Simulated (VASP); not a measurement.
Set up this calculation in VASP 6.6.1, as the native input.

```
Task                   : single point
Functional             : PBE
Potentials or basis    : VASP PAW PBE potentials, release 64 (Bi_d, Te, O)
Cutoff                 : 520 eV
k mesh                 : 6 × 6 × 2
Occupations            : gaussian, width 0.1 eV
Spin                   : no spin polarisation
Dipole correction      : no
Further INCAR settings : ALGO = Normal; EDIFF = 1e-06; NBANDS = 36
```

The structure of Bi2TeO3 lies in POSCAR:

```
Bi2TeO3
1.0
    4.0357366200      0.0000000000      0.0000000000
   -2.0178683100      3.4950504400      0.0000000000
    0.0000000000      0.0000000000      8.9652068100
Bi Te O
2 1 3
Direct
    0.0000000000      0.0000000000      0.1663628100
    0.0000000000      0.0000000000      0.8336371900
    0.0000000000      0.0000000000      0.5000000000
    0.3623560000      0.0000000000      0.0000000000
    0.0000000000      0.3623560000      0.0000000000
    0.6376440000      0.6376440000      0.0000000000
```

The cell was generated, and may not be a known phase.

One way to write it, as run:

INCAR

```
  ALGO = Normal
  EDIFF = 1E-6
  ENCUT = 520
  GGA = PE
  ISIF = 2
  ISMEAR = 0
  LASPH = True
  LCHARG = False
  LREAL = False
  LWAVE = False
  NBANDS = 36
  NELM = 80
  PREC = Accurate
  SIGMA = 0.1
```

KPOINTS

```
k-points
0
Gamma
  6 6 2
```

Potentials or basis: VASP PAW PBE potentials, release 64 (Bi_d, Te, O).

Command:

```bash
$ cat potpaw_PBE.64/Bi_d/POTCAR potpaw_PBE.64/Te/POTCAR potpaw_PBE.64/O/POTCAR > POTCAR
$ mpirun -np 1 vasp_std > vasp.out
```

It gave:

The pressure is 18.7 GPa and the largest force is 1.608 eV/Å. The band gap on the k mesh is zero (bands 27 and 28 overlap by 0.68 eV).

Caveat: the stress differs along the axes, from 15 to 20 GPa; spin-orbit coupling is left out, which moves the levels of the heavy elements; forces of over 1 eV/Å act on the atoms, so gaps and moduli don't describe the material at rest.

It took 74 s on 1 thread of Oxide Virtual Turin-like Processor (shared host), peak memory 0.23 GiB.
